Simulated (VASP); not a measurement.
# BiTe (R-3m) in VASP: single point with LDA

Aim: the single point of BiTe with LDA.

Program: VASP 6.6.1. These are calculated values, not measurements. Logs are shortened: lines on timing, memory, paths and dates and some standing lists are left out, and cuts for length are marked.

### Step 1. The cell of the first run

The structure is trigonal, space group R-3m (No. 166). The conventional cell has a = 4.845 Å, b = 4.845 Å, c = 9.952 Å, α = 90.00°, β = 90.00°, γ = 120.00°. Bi (site symmetry -3m) has 6 Te at 3.25 Å and 6 Bi at 4.34 Å within 4.4 Å. Within 4.4 Å of Te (site symmetry -3m) lie 6 Bi at 3.25 Å and 6 Te at 4.34 Å.

### Step 2. Single point, LDA

The input, INCAR:

```
SYSTEM = BiTe
ALGO = Normal
EDIFF = 1E-6
ENCUT = 500
GGA_COMPAT = .FALSE.
ISIF = 2
ISMEAR = 0
LASPH = .TRUE.
LCHARG = .FALSE.
LREAL = .FALSE.
LWAVE = .FALSE.
NBANDS = 18
NELM = 120
PREC = Accurate
SIGMA = 0.1
```

The input, KPOINTS:

```
k-points
0
G
  6 6 6
  0 0 0
```

The input, POSCAR:

```
BiTe
1.0
    2.4227077728      1.3987509848      3.3172919545
   -2.4227077728      1.3987509848      3.3172919545
    0.0000000000     -2.7975019696      3.3172919545
Bi Te
1 1
Direct
    0.5000000000      0.5000000000      0.5000000000
    0.0000000000      0.0000000000      0.0000000000
```

Potentials or basis: VASP PAW LDA potentials, release 64 (Bi_d, Te).

Launch:

```sh
> cat potpaw_LDA.64/Bi_d/POTCAR potpaw_LDA.64/Te/POTCAR > POTCAR
> mpirun -np 1 vasp_std > vasp.out
```

OUTCAR:

```text
SYSTEM = BiTe
   EDIFF = 1E-6
   ENCUT = 500
   ISIF = 2
   ISMEAR = 0
   LASPH = .TRUE.
   LREAL = .FALSE.
   NELM = 120
   PREC = Accurate

 ion  position               nearest neighbor table
   1  0.500  0.500  0.500-   2 3.25   2 3.25   2 3.25   2 3.25   2 3.25   2 3.25
   2  0.000  0.000  0.000-   1 3.25   1 3.25   1 3.25   1 3.25   1 3.25   1 3.25

  LATTYP: Found a trigonal (rhomboedric) cell.
 ALAT       =     4.3394058558
 COS(alpha) =     0.3765932224

  Lattice vectors:

 A1 = (   2.4227077728,   1.3987509848,   3.3172919545)
 A2 = (  -2.4227077728,   1.3987509848,   3.3172919545)
 A3 = (   0.0000000000,  -2.7975019696,   3.3172919545)

Analysis of symmetry for initial positions (statically):
=====================================================================
 Subroutine PRICEL returns:
 Original cell was already a primitive cell.

 Routine SETGRP: Setting up the symmetry group for a
 trigonal (rhombohedral) supercell.

 Subroutine GETGRP returns: Found 12 space group operations
 (whereof 12 operations were pure point group operations)
 out of a pool of 12 trial point group operations.

The static configuration has the point symmetry D_3d.

Analysis of symmetry for dynamics (positions and initial velocities):
=====================================================================
 Subroutine PRICEL returns:
 Original cell was already a primitive cell.

 Routine SETGRP: Setting up the symmetry group for a
 trigonal (rhombohedral) supercell.

 Subroutine GETGRP returns: Found 12 space group operations
 (whereof 12 operations were pure point group operations)
 out of a pool of 12 trial point group operations.

The dynamic configuration has the point symmetry D_3d.

 Subroutine INISYM returns: Found 12 space group operations
 (whereof 12 operations are pure point group operations),
 and found     1 'primitive' translations

----------------------------------------------------------------------------------------

                                     Primitive cell

  volume of cell :      67.4491

  direct lattice vectors                    reciprocal lattice vectors
     2.422707773  1.398750985  3.317291954     0.206380648  0.119153923  0.100483568
    -2.422707773  1.398750985  3.317291954    -0.206380648  0.119153923  0.100483568
     0.000000000 -2.797501970  3.317291954     0.000000000 -0.238307845  0.100483568

  length of vectors
     4.339405856  4.339405856  4.339405856     0.258626326  0.258626326  0.258626326

  position of ions in fractional coordinates (direct lattice)
     0.500000000  0.500000000  0.500000000
     0.000000000  0.000000000  0.000000000

  ion indices of the primitive-cell ions
   primitive index   ion index
                 1           1
                 2           2

----------------------------------------------------------------------------------------

 KPOINTS: k-points

Automatic generation of k-mesh.
 Grid dimensions read from file:
 generate k-points for:    6    6    6

 Generating k-lattice:

  Cartesian coordinates                     Fractional coordinates (reciprocal lattice)
     0.034396775  0.019858987  0.016747261     0.166666667 -0.000000000  0.000000000
    -0.034396775  0.019858987  0.016747261    -0.000000000  0.166666667  0.000000000
     0.000000000 -0.039717974  0.016747261     0.000000000  0.000000000  0.166666667

  Length of vectors
     0.043104388  0.043104388  0.043104388

  Shift w.r.t. Gamma in fractional coordinates (k-lattice)
     0.000000000  0.000000000  0.000000000

 Subroutine IBZKPT returns following result:
 ===========================================

 Found     32 irreducible k-points:

 Following reciprocal coordinates:
            Coordinates               Weight
  0.000000  0.000000  0.000000      1.000000
  0.166667 -0.000000  0.000000      6.000000
  0.333333 -0.000000  0.000000      6.000000
  0.500000 -0.000000  0.000000      3.000000
  0.166667  0.166667  0.000000      6.000000
  0.333333  0.166667  0.000000     12.000000
[... 16 lines left out ...]
  0.500000  0.500000  0.166667      6.000000
 -0.333333  0.500000  0.166667     12.000000
 [... further k-points ...]
   k-points           NKPTS =     32   k-points in BZ     NKDIM =     32   number of bands    NBANDS=     18
   number of dos      NEDOS =    301   number of ions     NIONS =      2
   total plane-waves  NPLWV =  32768
   dimension x,y,z NGX =    32 NGY =   32 NGZ =   32
   dimension x,y,z NGXF=    64 NGYF=   64 NGZF=   64
   ions per type =               1   1
   NGX,Y,Z   is equivalent  to a cutoff of  12.26, 12.26, 12.26 a.u.
   NGXF,Y,Z  is equivalent  to a cutoff of  24.52, 24.52, 24.52 a.u.
 SYSTEM =  BiTe
   PREC   = accura    normal or accurate (medium, high low for compatibility)
   ISTART =      0    job   : 0-new  1-cont  2-samecut
   ICHARG =      2    charge: 1-file 2-atom 10-const
   ISPIN  =      1    spin polarized calculation?
   LNONCOLLINEAR =      F non collinear calculations
   LSORBIT =      F    spin-orbit coupling
   LASPH  =      T    aspherical Exc in radial PAW
   ENCUT  =  500.0 eV  36.75 Ry    6.06 a.u.   7.91  7.91  7.91*2*pi/ulx,y,z
   NELM   =    120;   NELMIN=  2; NELMDL= -5     # of ELM steps
   EDIFF  = 0.1E-05   stopping-criterion for ELM
   LREAL  =      F    real-space projection
   EDIFFG = 0.1E-04   stopping-criterion for IOM
   NSW    =      0    number of steps for IOM
   IBRION =     -1    ionic relax: 0-MD 1-quasi-New 2-CG
   NFREE  =      0    steps in history (QN), initial steepest desc. (CG)
   ISIF   =      2    stress and relaxation
   ISYM   =      2    0-nonsym 1-usesym 2-fastsym
   POTIM  = 0.5000    time-step for ionic-motion
   TEBEG  =    0.0;   TEEND  =   0.0 temperature during run
   PSTRESS=    0.0 pullay stress
   NELECT =      21.0000    total number of electrons
   NUPDOWN=      -1.0000    fix difference up-down
   EMIN   =  10.00;   EMAX   =-10.00  energy-range for DOS
   EFERMI =   0.00;   METHOD = LEGACY
   ISMEAR =     0;   SIGMA  =   0.10  broadening in eV -4-tet -1-fermi 0-gaus
   EFERMI_NEDOS =   21; number of points for ismear=-14 and -15
   IALGO  =     38    algorithm
   IMIX   =      4    mixing-type and parameters
     AMIX     =   0.40;   BMIX     =  1.00
     AMIX_MAG =   1.60;   BMIX_MAG =  1.00
  volume/ion in A,a.u.               =      33.72       227.58
  Fermi-wavevector in a.u.,A,eV,Ry     =   1.109573  2.096789 16.750837  1.231152
  Thomas-Fermi vector in A             =   2.246114
   LORBIT       =      0    0 simple, 1 ext, 2 COOP (PROOUT), +10 PAW based schemes
   GGA     = CA    functional components
   LHFCALC =     F    Hartree Fock is set to
   AEXX    =    0.0000 exact exchange contribution
   IVDW    =     0    specifies the selected vdW correction
   LEPSILON=     F    determine dielectric tensor
   LRPA    =     F    only Hartree local field effects (RPA)
 non-spin polarized calculation
 Gauss-broadening in eV      SIGMA  =   0.10
  energy-cutoff  :      500.00
  volume of cell :       67.45
 maximum number of plane-waves:      1737
   NGX = 15   NGY = 15   NGZ = 15

 number of electron      20.9999996 magnetization

 Free energy of the ion-electron system (eV)
  ---------------------------------------------------
  ext. energy  EPLUGINS =         0.00000000
  ---------------------------------------------------
  free energy    TOTEN  =        -8.49136197 eV

  energy without entropy =       -8.48543678  energy(sigma->0) =       -8.48839938

 E-fermi :   6.4069     XC(G=0):  -9.7140

 val. band max:        6.3999529889   @ k =   0.5000   0.3333   0.1667
 cond. band min:       6.4493427946   @ k =   0.3333   0.3333   0.1667
 fundamental gap:      0.0493898057
 Fermi energy:         6.4069394292

 k-point     1 :       0.0000    0.0000    0.0000
  band No.  band energies     occupation
      1     -16.6866      2.00000
      2     -16.6866      2.00000
      3     -16.6765      2.00000
      4     -16.6765      2.00000
      5     -16.6596      2.00000
      6      -7.0345      2.00000
[... 10 lines left out ...]
     17      13.1238      0.00000
     18      13.3755      0.00000

 k-point     2 :       0.1667   -0.0000    0.0000
  band No.  band energies     occupation
      1     -16.6868      2.00000
      2     -16.6863      2.00000
      3     -16.6776      2.00000
      4     -16.6744      2.00000
      5     -16.6591      2.00000
      6      -6.7993      2.00000
[... 10 lines left out ...]
     17      13.9467      0.00000
     18      14.4059      0.00000

 k-point     3 :       0.3333   -0.0000    0.0000
  band No.  band energies     occupation
      1     -16.6875      2.00000
      2     -16.6867      2.00000
      3     -16.6788      2.00000
      4     -16.6707      2.00000
      5     -16.6569      2.00000
      6      -6.1112      2.00000
[... 10 lines left out ...]
     17      15.1903      0.00000
     18      16.1501      0.00000

 k-point     4 :       0.5000   -0.0000    0.0000
  band No.  band energies     occupation
      1     -16.6880      2.00000
      2     -16.6874      2.00000
      3     -16.6789      2.00000
      4     -16.6695      2.00000
      5     -16.6553      2.00000
      6      -5.1369      2.00000
[... 375 lines left out ...]
      4     -16.6687      2.00000
      5     -16.6571      2.00000
      6      -5.6221      2.00000
[... 10 lines left out ...]
     17      14.7303      0.00000
     18      16.0601      0.00000

 k-point    23 :       0.5000    0.5000    0.1667
  band No.  band energies     occupation
      1     -16.6969      2.00000
      2     -16.6864      2.00000
      3     -16.6735      2.00000
      4     -16.6595      2.00000
      5     -16.6574      2.00000
      6      -5.2089      2.00000
[... 10 lines left out ...]
     17      16.4008      0.00000
     18      16.7324      0.00000

 k-point    24 :      -0.3333    0.5000    0.1667
  band No.  band energies     occupation
      1     -16.6955      2.00000
      2     -16.6861      2.00000
      3     -16.6737      2.00000
      4     -16.6627      2.00000
      5     -16.6566      2.00000
      6      -4.9538      2.00000
[... 10 lines left out ...]
     17      15.9500      0.00000
     18      17.2238      0.00000

 [... further k-points ...]
[... 5 lines left out ...]
  --------------------------------------------------------------------------------------
  -------------------------------------------------------------------------------------
  Total       -1.5595134     -1.5595134     -1.4116842     -0.0000000      0.0000000      0.0000000
  in kB      -37.0444644    -37.0444644    -33.5329501     -0.0000000      0.0000000      0.0000000
  external PRESSURE =     -35.8739596 kB  Pullay stress =       0.0000000 kB

 VOLUME and BASIS-vectors are now :
 -----------------------------------------------------------------------------
  energy-cutoff  :      500.00
  volume of cell :       67.45
      direct lattice vectors                 reciprocal lattice vectors
     2.422707773  1.398750985  3.317291954     0.206380648  0.119153923  0.100483568
    -2.422707773  1.398750985  3.317291954    -0.206380648  0.119153923  0.100483568
     0.000000000 -2.797501970  3.317291954     0.000000000 -0.238307845  0.100483568

 POSITION                                       TOTAL-FORCE (eV/Angst)
 -----------------------------------------------------------------------------------
      0.00000      0.00000      4.97594         0.000000      0.000000     -0.000000
      0.00000      0.00000      0.00000        -0.000000     -0.000000      0.000000
 -----------------------------------------------------------------------------------
    total drift:                               -0.000000      0.000000     -0.000000

  FREE ENERGIE OF THE ION-ELECTRON SYSTEM (eV)
  ---------------------------------------------------
  free  energy   TOTEN  =        -8.4913619703 eV

  energy  without entropy=       -8.4854367802  energy(sigma->0) =       -8.48839938
```

Wall time 29 s (1 thread of Intel Xeon 8481C, shared host); peak memory 0.17 GiB.

Results:

```yaml
Free_energy: -8.4914 eV
Pressure: -3.6 GPa
Band_gap_on_the_k_mesh: zero (an odd number of electrons rules out a gap without spin polarisation)
```

Stress tensor (GPa, compression positive):
```
-3.70  0.00  0.00
 0.00 -3.70  0.00
 0.00  0.00 -3.35
```

Caveat: the cell stands under tension; spin-orbit coupling is left out, which moves the levels of the heavy elements; an odd number of electrons without spin polarisation forces a metal; a magnetic or distorted state may lie lower.

The gap in the log of VASP goes by the Fermi energy; the results here count the filled bands.